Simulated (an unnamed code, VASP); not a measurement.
**Te2Mo in VASP and in the unnamed code**

```
Te Mo
1.0
     3.43127    0.00000    0.00000
    -1.71564    2.97157    0.00000
     0.00000    0.00000   24.96000
Te Mo
2 1
Direct
  0.66667 0.33333 0.29873
  0.66667 0.33333 0.44398
  0.33333 0.66667 0.37120
```

Alike in both runs: task single point; functional LDA; k mesh 12 × 12 × 1; occupations gaussian, width 0.04 eV; no spin polarisation.

|  | VASP | unnamed code |
| --- | --- | --- |
| version | VASP 6.6.1 | unnamed code |
| potentials or method | VASP PAW LDA potentials, release 64 (Te, Mo_sv), cutoff 400 eV | scalar-relativistic, plane waves, PAW |
| valence electrons in the cell | 26 | 46 |

The unnamed code gave:

* gap on the k mesh at the Fermi level (eV): 1.27
* least direct gap on the mesh (eV): 1.34
* rms of the force components (eV/Å): 0.044

**Question.** Which values does VASP return?

**Answer.** gap on the k mesh at the Fermi level (eV): 1.27; least direct gap on the mesh (eV): 1.34; rms of the force components (eV/Å): 0.036.

The unnamed code warns that its potentials were made for another functional, while VASP's fit it. LDA's correlation is that of Perdew and Zunger in VASP and of Perdew and Wang (1992) in the unnamed code. VASP's potentials hold 26 valence electrons a cell and the unnamed code's 46, so a difference there can come from the potentials and not from the codes.

Neither program's run includes spin-orbit coupling.

Run times:

- unnamed code: 8 s of wall time on 2 threads of an Intel Xeon Platinum 8259CL (Skylake/Cascade Lake), started by `dft run input.yaml --threads 2 --pin off --max-ram 5120MiB --backend cpu --events-out ev --progress --plain --runs-dir out`.

Each time is that of a single run on a host shared with other jobs, which can slow it. A run may also have computed things that aren't shown. The unnamed code was a development build.
